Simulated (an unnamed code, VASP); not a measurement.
## One calculation of ScAl, two programs

INCAR

```
SYSTEM = ScAl
PREC = Accurate ; ENCUT = 600
EDIFF = 1E-7 ; ISMEAR = -1
SIGMA = 0.15 ; LREAL = .FALSE.
LASPH = .TRUE. ; NELM = 60
ALGO = Normal ; ISIF = 3
LWAVE = .FALSE. ; LCHARG = .FALSE.
IBRION = 2 ; NSW = 80
EDIFFG = -0.001
```

The input KPOINTS:

```
regular mesh
0
G
  12 12 12
  0 0 0
```

File POSCAR:

```
ScAl
1.0
    3.3076961071      0.0000000000      0.0000000000
    0.0000000000      3.3076961071      0.0000000000
    0.0000000000      0.0000000000      3.3076961071
Sc Al
1 1
Direct
    0.5000000000      0.5000000000      0.5000000000
    0.0000000000      0.0000000000      0.0000000000
```

Input for the unnamed code:

```yaml
crystal:
  lattice:
    - [3.3076961071, 0.0, 0.0]
    - [0.0, 3.3076961071, 0.0]
    - [0.0, 0.0, 3.3076961071]
  atoms:
    - { symbol: Sc, position: [0.5, 0.5, 0.5] }
    - { symbol: Al, position: [0.0, 0.0, 0.0] }
basis:
  ecutwfc: 420
kpoints:
  mp_grid: { grid: [12, 12, 12] }
hamiltonian:
  xc: lda
scf:
  occupations: { method: fermi_dirac, width: 0.15 }
output:
  forces: true
  stress: true
  eigenvalues: true
  write_density: true
  write_potential: true
  elf: true
  volumetric_format: npy
relax:
  adjacent_minimum: "off"
  f_tol: 0.001
  max_steps: 60
  cell: { stress_tol: 0.01 }
```

Alike in both runs: task relaxation of cell and atoms; functional LDA; k mesh 12 × 12 × 12; occupations fermi-dirac, width 0.15 eV; no spin polarisation.

```csv
,VASP,unnamed code
version,VASP 6.6.1,unnamed code
potentials or method,"VASP PAW LDA potentials, release 64 (Sc_sv, Al)","scalar-relativistic, plane waves, PAW"
plane-wave cutoff (eV),600,420
valence electrons in the cell,14,14
```

VASP gave:

```
gap on the k mesh at the Fermi level, each at its own relaxed structure (eV)  : none
relaxed volume (Å³/atom)                                                      : 18.19
relaxed length of the cell vector where the two differ most in proportion (Å) : 3.313
```

Which values does the unnamed code return?

gap on the k mesh at the Fermi level, each at its own relaxed structure (eV): none; relaxed volume (Å³/atom): 18.14; relaxed length of the cell vector where the two differ most in proportion (Å): 3.310.

LDA's correlation is that of Perdew and Zunger in VASP and of Perdew and Wang (1992) in the unnamed code. A gap of «none» marks a metal or a gap that the smearing closes.

Run times:

|  | unnamed code | VASP |
| --- | --- | --- |
| wall time | 9.3 s | not given |
| run on | 1 thread | 1 core |
| processor | Intel Xeon Platinum 8375C (Ice Lake) | Intel Xeon Platinum 8259CL (Skylake/Cascade Lake) |
| launch command | `dft run input.yaml --threads 1 --pin off --max-ram 3072MiB --backend cpu --events-out ev --progress --plain --runs-dir out` | `mpirun -np 1 vasp_std > vasp.out` |

Each time is that of a single run on a host shared with other jobs, which can slow it. The unnamed code's time covers its whole relaxation, of 4 steps. The unnamed code was a development build.
